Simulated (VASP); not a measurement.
# Pt (Fm-3m) in VASP: single point with PBE

Aim: the single point of Pt with PBE.

Everything below comes from runs of VASP 6.6.1. Logs are shortened: lines on timing, memory, paths and dates and some standing lists are left out, and cuts for length are marked.

## Step 1: The cell of the first run

The structure is cubic, space group Fm-3m (No. 225). Conventional cell: a = 3.972 Å, b = 3.972 Å, c = 3.972 Å, α = 90.00°, β = 90.00°, γ = 90.00°. Within 3.7 Å of Pt (site symmetry m-3m) lie 12 Pt at 2.81 Å.

## Step 2: Single point, PBE

File INCAR:

```
SYSTEM = Pt
ALGO = Normal
EDIFF = 1E-6
ENCUT = 500
GGA = PE
GGA_COMPAT = .False.
ISIF = 2
ISMEAR = -1
LASPH = .True.
LCHARG = .True.
LELF = .True.
LREAL = .False.
LVHAR = .True.
LWAVE = .False.
NBANDS = 11
NELM = 120
PREC = Accurate
SIGMA = 0.1
```

File KPOINTS:

```
k-points
0
Gamma
  19 19 19
  0 0 0
```

File POSCAR:

```
Pt
1.0
    0.0000000000      1.9859426444      1.9859426444
    1.9859426444      0.0000000000      1.9859426444
    1.9859426444      1.9859426444      0.0000000000
Pt
1
Direct
    0.0000000000      0.0000000000      0.0000000000
```

Potentials or basis: VASP PAW PBE potentials, release 64 (Pt).

Run with:

```console
> cat potpaw_PBE.64/Pt/POTCAR > POTCAR
> mpirun -np 1 vasp_std > vasp.out
```

OUTCAR:

```text
SYSTEM = Pt
   EDIFF = 1E-6
   ENCUT = 500
   GGA = PE
   ISIF = 2
   ISMEAR = -1
   LASPH = .True.
   LREAL = .False.
   NELM = 120
   PREC = Accurate

 ion  position               nearest neighbor table
   1  0.000  0.000  0.000-

  LATTYP: Found a face centered cubic cell.
 ALAT       =     3.9718852888

  Lattice vectors:

 A1 = (   0.0000000000,   1.9859426444,   1.9859426444)
 A2 = (   1.9859426444,   0.0000000000,   1.9859426444)
 A3 = (   1.9859426444,   1.9859426444,   0.0000000000)

Analysis of symmetry for initial positions (statically):
=====================================================================
 Subroutine PRICEL returns:
 Original cell was already a primitive cell.

 Routine SETGRP: Setting up the symmetry group for a
 face centered cubic supercell.

 Subroutine GETGRP returns: Found 48 space group operations
 (whereof 48 operations were pure point group operations)
 out of a pool of 48 trial point group operations.

The static configuration has the point symmetry O_h .

Analysis of symmetry for dynamics (positions and initial velocities):
=====================================================================
 Subroutine PRICEL returns:
 Original cell was already a primitive cell.

 Routine SETGRP: Setting up the symmetry group for a
 face centered cubic supercell.

 Subroutine GETGRP returns: Found 48 space group operations
 (whereof 48 operations were pure point group operations)
 out of a pool of 48 trial point group operations.

The dynamic configuration has the point symmetry O_h .

 Subroutine INISYM returns: Found 48 space group operations
 (whereof 48 operations are pure point group operations),
 and found     1 'primitive' translations

----------------------------------------------------------------------------------------

                                     Primitive cell

  volume of cell :      15.6650

  direct lattice vectors                    reciprocal lattice vectors
     0.000000000  1.985942644  1.985942644    -0.251769607  0.251769607  0.251769607
     1.985942644  0.000000000  1.985942644     0.251769607 -0.251769607  0.251769607
     1.985942644  1.985942644  0.000000000     0.251769607  0.251769607 -0.251769607

  length of vectors
     2.808547022  2.808547022  2.808547022     0.436077752  0.436077752  0.436077752

  position of ions in fractional coordinates (direct lattice)
     0.000000000  0.000000000  0.000000000

  ion indices of the primitive-cell ions
   primitive index   ion index
                 1           1

----------------------------------------------------------------------------------------

 KPOINTS: k-points

Automatic generation of k-mesh.
 Grid dimensions read from file:
 generate k-points for:   19   19   19

 Generating k-lattice:

  Cartesian coordinates                     Fractional coordinates (reciprocal lattice)
    -0.013251032  0.013251032  0.013251032     0.052631579  0.000000000  0.000000000
     0.013251032 -0.013251032  0.013251032     0.000000000  0.052631579  0.000000000
     0.013251032  0.013251032 -0.013251032     0.000000000  0.000000000  0.052631579

  Length of vectors
     0.022951461  0.022951461  0.022951461

  Shift w.r.t. Gamma in fractional coordinates (k-lattice)
     0.000000000  0.000000000  0.000000000

 Subroutine IBZKPT returns following result:
 ===========================================

 Found    220 irreducible k-points:

 Following reciprocal coordinates:
            Coordinates               Weight
  0.000000  0.000000  0.000000      1.000000
  0.052632  0.000000  0.000000      8.000000
  0.105263  0.000000  0.000000      8.000000
  0.157895  0.000000  0.000000      8.000000
  0.210526  0.000000  0.000000      8.000000
  0.263158  0.000000  0.000000      8.000000
[... 16 lines left out ...]
 -0.315789  0.052632  0.000000     24.000000
 -0.263158  0.052632  0.000000     24.000000
 [... further k-points ...]
   k-points           NKPTS =    220   k-points in BZ     NKDIM =    220   number of bands    NBANDS=     11
   number of dos      NEDOS =    301   number of ions     NIONS =      1
   total plane-waves  NPLWV =   8000
   dimension x,y,z NGX =    20 NGY =   20 NGZ =   20
   dimension x,y,z NGXF=    40 NGYF=   40 NGZF=   40
   ions per type =               1
   NGX,Y,Z   is equivalent  to a cutoff of  11.84, 11.84, 11.84 a.u.
   NGXF,Y,Z  is equivalent  to a cutoff of  23.68, 23.68, 23.68 a.u.
 SYSTEM =  Pt
   PREC   = accura    normal or accurate (medium, high low for compatibility)
   ISTART =      0    job   : 0-new  1-cont  2-samecut
   ICHARG =      2    charge: 1-file 2-atom 10-const
   ISPIN  =      1    spin polarized calculation?
   LNONCOLLINEAR =      F non collinear calculations
   LSORBIT =      F    spin-orbit coupling
   LASPH  =      T    aspherical Exc in radial PAW
   ENCUT  =  500.0 eV  36.75 Ry    6.06 a.u.   5.12  5.12  5.12*2*pi/ulx,y,z
   NELM   =    120;   NELMIN=  2; NELMDL= -5     # of ELM steps
   EDIFF  = 0.1E-05   stopping-criterion for ELM
   LREAL  =      F    real-space projection
[... 7 lines left out ...]
   TEBEG  =    0.0;   TEEND  =   0.0 temperature during run
   PSTRESS=    0.0 pullay stress
   NELECT =      10.0000    total number of electrons
   NUPDOWN=      -1.0000    fix difference up-down
   EMIN   =  10.00;   EMAX   =-10.00  energy-range for DOS
   EFERMI =   0.00;   METHOD = LEGACY
   ISMEAR =    -1;   SIGMA  =   0.10  broadening in eV -4-tet -1-fermi 0-gaus
   EFERMI_NEDOS =   21; number of points for ismear=-14 and -15
   IALGO  =     38    algorithm
   IMIX   =      4    mixing-type and parameters
     AMIX     =   0.40;   BMIX     =  1.00
     AMIX_MAG =   1.60;   BMIX_MAG =  1.00
  volume/ion in A,a.u.               =      15.66       105.71
  Fermi-wavevector in a.u.,A,eV,Ry     =   1.409607  2.663771 27.034676  1.986993
  Thomas-Fermi vector in A             =   2.531646
   LORBIT       =      0    0 simple, 1 ext, 2 COOP (PROOUT), +10 PAW based schemes
   GGA     = PE    functional components
   LHFCALC =     F    Hartree Fock is set to
   AEXX    =    0.0000 exact exchange contribution
   IVDW    =     0    specifies the selected vdW correction
   LEPSILON=     F    determine dielectric tensor
   LRPA    =     F    only Hartree local field effects (RPA)
 non-spin polarized calculation
  energy-cutoff  :      500.00
  volume of cell :       15.66
 maximum number of plane-waves:       411
   NGX = 11   NGY = 11   NGZ = 11

 number of electron      10.0000002 magnetization

 Free energy of the ion-electron system (eV)
  ---------------------------------------------------
  ext. energy  EPLUGINS =         0.00000000
  ---------------------------------------------------
  free energy    TOTEN  =        -6.13004919 eV

  energy without entropy =       -6.07302372  energy(sigma->0) =       -6.10153645

 E-fermi :  10.5505     XC(G=0): -13.2633

 val. band max:       10.5492925453   @ k =  -0.4737   0.1053   0.0000
 cond. band min:      10.5525412678   @ k =  -0.4737   0.2105   0.0526
 fundamental gap:      0.0032487225
 Fermi energy:        10.5505328564

 k-point     1 :       0.0000    0.0000    0.0000
  band No.  band energies     occupation
      1       0.7536      2.00000
      2       6.9885      2.00000
      3       6.9885      2.00000
      4       6.9885      2.00000
      5       9.0116      2.00000
      6       9.0116      2.00000
      7      25.2881      0.00000
      8      30.0393      0.00000
      9      30.0393      0.00000
     10      30.0393      0.00000
     11      35.2460      0.00000

 k-point     2 :       0.0526    0.0000    0.0000
  band No.  band energies     occupation
      1       0.8613      2.00000
      2       6.9415      2.00000
      3       7.0309      2.00000
      4       7.0309      2.00000
      5       8.9882      2.00000
      6       8.9882      2.00000
      7      25.4518      0.00000
      8      29.4341      0.00000
      9      30.2004      0.00000
     10      30.2004      0.00000
     11      35.8971      0.00000

 k-point     3 :       0.1053    0.0000    0.0000
  band No.  band energies     occupation
      1       1.1763      2.00000
      2       6.8186      2.00000
      3       7.1439      2.00000
      4       7.1439      2.00000
      5       8.9361      2.00000
      6       8.9361      2.00000
      7      25.8997      0.00000
      8      28.1338      0.00000
      9      30.6695      0.00000
     10      30.6695      0.00000
     11      36.6497      0.00000

 k-point     4 :       0.1579    0.0000    0.0000
  band No.  band energies     occupation
      1       1.6697      2.00000
      2       6.6727      2.00000
      3       7.2788      2.00000
      4       7.2788      2.00000
      5       8.9125      2.00000
      6       8.9126      2.00000
      7      26.4091      0.00000
      8      26.6929      0.00000
      9      31.3997      0.00000
     10      31.3997      0.00000
     11      35.2606      0.00000
[... 239 lines left out ...]
 k-point    22 :      -0.3684    0.0526    0.0000
  band No.  band energies     occupation
      1       3.6635      2.00000
      2       7.0120      2.00000
      3       7.1082      2.00000
      4       8.2123      2.00000
      5       9.9596      1.99459
      6      10.6277      0.63212
      7      18.6906      0.00000
      8      25.5134      0.00000
      9      29.4234      0.00000
     10      30.8546      0.00000
     11      36.0528      0.00000

 k-point    23 :      -0.3158    0.0526    0.0000
  band No.  band energies     occupation
      1       3.5149      2.00000
      2       7.1195      2.00000
      3       7.2285      2.00000
      4       7.3457      2.00000
      5       9.5228      1.99993
      6      10.1743      1.95462
      7      20.6359      0.00000
      8      26.0736      0.00000
      9      30.1868      0.00000
     10      32.2710      0.00000
     11      34.5187      0.00000

 k-point    24 :      -0.2632    0.0526    0.0000
  band No.  band energies     occupation
      1       3.1497      2.00000
      2       6.7201      2.00000
      3       7.2925      2.00000
      4       7.3545      2.00000
      5       9.1012      2.00000
      6       9.7387      1.99940
      7      22.6012      0.00000
      8      26.6965      0.00000
      9      30.9988      0.00000
     10      33.1981      0.00000
     11      33.9345      0.00000

 [... further k-points ...]

------------------------ aborting loop because EDIFF is reached ----------------------------------------

  FORCE on cell =-STRESS in cart. coord.  units (eV):
  Direction    XX          YY          ZZ          XY          YZ          ZX
  --------------------------------------------------------------------------------------
  -------------------------------------------------------------------------------------
  Total       -0.0456788     -0.0456788     -0.0456788     -0.0000000      0.0000000      0.0000000
  in kB       -4.6719131     -4.6719131     -4.6719131     -0.0000000      0.0000000      0.0000000
  external PRESSURE =      -4.6719131 kB  Pullay stress =       0.0000000 kB

 VOLUME and BASIS-vectors are now :
 -----------------------------------------------------------------------------
  energy-cutoff  :      500.00
  volume of cell :       15.66
      direct lattice vectors                 reciprocal lattice vectors
     0.000000000  1.985942644  1.985942644    -0.251769607  0.251769607  0.251769607
     1.985942644  0.000000000  1.985942644     0.251769607 -0.251769607  0.251769607
     1.985942644  1.985942644  0.000000000     0.251769607  0.251769607 -0.251769607

 POSITION                                       TOTAL-FORCE (eV/Angst)
 -----------------------------------------------------------------------------------
      0.00000      0.00000      0.00000         0.000000      0.000000      0.000000
 -----------------------------------------------------------------------------------
    total drift:                                0.000000      0.000000      0.000000

  FREE ENERGIE OF THE ION-ELECTRON SYSTEM (eV)
  ---------------------------------------------------
  free  energy   TOTEN  =        -6.1300491896 eV

  energy  without entropy=       -6.0730237168  energy(sigma->0) =       -6.10153645
```

Run time: 18 s. Hardware: 1 thread of Intel Xeon 8481C, shared host; peak memory 0.15 GiB.

Results:

```yaml
Free_energy: -6.1300 eV
Pressure: -0.5 GPa
Band_gap_on_the_k_mesh: zero (bands 5 and 6 overlap by 2.06 eV)
```

Levels at points of the mesh, in eV from the Fermi level:
```csv
k point,band 2,band 3,band 4,band 5,band 6,band 7,band 8,band 9
"(0.00, 0.00, 0.00)",-3.56,-3.56,-3.56,-1.54,-1.54,14.74,19.49,19.49
```

Caveat: spin-orbit coupling is left out, which moves the levels of the heavy elements.
